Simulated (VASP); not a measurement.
# Fe: single point with PBE

The system is Fe.

```
Fe
1.0
     2.85740    0.00000    0.00000
     0.00000    2.85740    0.00000
     0.00000    0.00000    2.85740
Fe
2
Direct
  0.00000 0.00000 0.00000
  0.52000 0.50000 0.50000
```

* Program: VASP 6.6.1
* Task: single point
* Functional: PBE
* Potentials or basis: VASP PAW PBE potentials, release 64 (Fe)
* Cutoff: 600 eV
* k mesh: 2 × 2 × 2
* Occupations: fermi-dirac, width 0.272114 eV
* Spin: non-collinear spin, typed start
* Starting moments: [[0.0, 0.0, 2.0], [0.894, 0.0, 1.789]] μB
* Dipole correction: no
* Further INCAR settings: ALGO = Normal; EDIFF = 1e-06; NBANDS = 28

| Property | Result |
| --- | --- |
| Pressure | 9.4 GPa |
| Largest force | 0.211 eV/Å |
| Band gap on the k mesh | zero (bands 16 and 17 overlap by 0.69 eV) |
| Net moment | 4.04 μB per cell |
| Valence electrons inside the program's atomic spheres | Fe 7.24 |

Forces on the atoms (eV/Å):
```
Fe   0.211  0.000  0.000
Fe  -0.211  0.000  0.000
```

Stress tensor (GPa, compression positive):
```
8.99 0.00 0.00
0.00 9.62 0.00
0.00 0.00 9.62
```

Levels at points of the mesh, in eV from the Fermi level:
| k point | band 11 | band 12 | band 13 | band 14 | band 15 | band 16 | band 17 | band 18 | band 19 | band 20 |
| --- | --- | --- | --- | --- | --- | --- | --- | --- | --- | --- |
| (0.00, 0.00, 0.00) | -1.09 | -0.99 | -0.98 | -0.98 | 0.19 | 0.19 | 0.21 | 1.20 | 1.23 | 1.80 |
| (0.50, 0.00, 0.00) | -1.44 | -1.18 | -1.16 | -0.79 | -0.35 | -0.35 | -0.33 | -0.33 | -0.27 | 0.01 |
| (0.00, 0.50, 0.00) | -1.28 | -1.28 | -1.03 | -1.03 | -0.36 | -0.36 | -0.28 | -0.28 | -0.13 | -0.13 |
| (0.00, 0.00, 0.50) | -1.28 | -1.28 | -1.03 | -1.03 | -0.36 | -0.36 | -0.28 | -0.28 | -0.13 | -0.13 |
| (0.50, 0.50, 0.00) | -1.13 | -1.13 | -0.07 | -0.07 | 0.36 | 0.36 | 0.38 | 0.38 | 1.11 | 1.11 |
| (0.00, 0.50, 0.50) | -1.13 | -1.13 | -0.09 | -0.09 | 0.34 | 0.34 | 0.41 | 0.41 | 1.07 | 1.07 |
| (0.50, 0.00, 0.50) | -1.13 | -1.13 | -0.07 | -0.07 | 0.36 | 0.36 | 0.38 | 0.38 | 1.11 | 1.11 |
| (0.50, 0.50, 0.50) | -2.06 | -2.06 | -1.10 | -1.10 | -1.09 | -1.09 | 1.61 | 1.61 | 1.61 | 1.61 |

Moments on the atoms (μB; x, y, z):
```
Fe  -0.50  0.00  2.12
Fe   1.40  0.00  1.67
```

Run time: 90 s on 1 thread of Intel Xeon 8481C (shared host), peak memory 0.2 GiB.

Caveat: the k points lie up to 1.10 Å⁻¹ apart, too coarse for converged energies and pressures of a metal; so wide a smearing shifts energies and pressures.
